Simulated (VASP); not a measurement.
A run of VASP 6.6.1 is set up as follows.

INCAR

```
ALGO = Normal
EDIFF = 1E-6
ENCUT = 600
GGA = CA
GGA_COMPAT = False
ISIF = 2
ISMEAR = 0
LASPH = True
LCHARG = True
LELF = True
LREAL = False
LVHAR = True
LWAVE = False
NBANDS = 14
NELM = 120
PREC = Accurate
SIGMA = 0.1
```

The input KPOINTS:

```
k-points
0
Gamma
  14 14 14
```

File POSCAR:

```
AlNi
1.0
    2.8323626117      0.0000000000      0.0000000000
    0.0000000000      2.8323626117      0.0000000000
    0.0000000000      0.0000000000      2.8323626117
Ni Al
1 1
Direct
    0.0000000000      0.0000000000      0.0000000000
    0.5000000000      0.5000000000      0.5000000000
```

Potentials or basis: VASP PAW LDA potentials, release 64 (Ni, Al).

Run with:

```bash
$ cat potpaw_LDA.64/Ni/POTCAR potpaw_LDA.64/Al/POTCAR > POTCAR
$ mpirun -np 1 vasp_std > vasp.out
```

Q: What does it give for the pressure?

A: 0.4 GPa.

Q: Predict the band gap on the k mesh.

A: Zero (an odd number of electrons rules out a gap without spin polarisation).

Spin polarisation is off, so any magnetic state and its effect on volume and gap are missing.

The LDA single point behind this (2 atoms in its input) took 16 s of wall time on one MPI rank of Intel Xeon 8481C. The host was shared, so the time is rough.
